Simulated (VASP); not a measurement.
# KNaBr2: single point with PBEsol

KNaBr2:

```
Na K Br
1.0
     2.20921    1.27549    7.32030
    -2.20921    1.27549    7.32030
     0.00000   -2.55098    7.32030
Na K Br
1 1 2
Cartesian
  2.2092 1.2755 7.3203
  0.0000 0.0000 10.9804
  0.0000 0.0000 5.6818
  0.0000 0.0000 16.2791
```

```json
{
  "Program": "VASP 6.6.1",
  "Task": "single point",
  "Functional": "PBEsol",
  "Potentials or basis": "VASP PAW PBE potentials, release 64 (Na_pv, K_sv, Br)",
  "Cutoff": "500 eV",
  "k mesh": "4 × 4 × 4",
  "Occupations": "gaussian, width 0.01 eV",
  "Spin": "no spin polarisation",
  "Dipole correction": "no",
  "Further INCAR settings": "ALGO = Normal; EDIFF = 1e-06; NBANDS = 23"
}
```

```yaml
Pressure: -0.3 GPa
Largest_force: 0.017 eV/Å
Band_gap_on_the_k_mesh: 4.10 eV
```

Forces on the atoms (eV/Å):
```
Na   0.000  0.000  0.000
K    0.000  0.000  0.000
Br   0.000  0.000 -0.017
Br   0.000  0.000  0.017
```

Stress tensor (GPa, compression positive):
```
-0.28  0.00  0.00
 0.00 -0.28  0.00
 0.00  0.00 -0.37
```

Levels at points of the mesh, in eV from the valence-band top:
```
           k point  band 11  band 12  band 13  band 14  band 15  band 16  band 17  band 18  band 19  band 20
(0.00, 0.00, 0.00)    -0.32    -0.32    -0.01    -0.01     0.00     4.10     6.19     7.38     8.09     8.09
(0.50, 0.00, 0.00)    -1.36    -0.75    -0.57    -0.43    -0.24     6.31     6.88     7.43     8.08     8.62
(0.50, 0.50, 0.00)    -1.32    -0.51    -0.46    -0.35    -0.30     5.97     6.27     6.56     9.09     9.62
(0.50, 0.50, 0.50)    -0.73    -0.18    -0.18    -0.15    -0.15     5.42     5.53     6.84     8.27     8.27
```

Wall time 100 s on 1 thread of Intel Xeon 8481C, with other jobs on the host, peak memory 0.48 GiB.

Caveat: the PAW data sets were made with another functional, which shifts forces and pressure a little. A k mesh can miss the band edges.
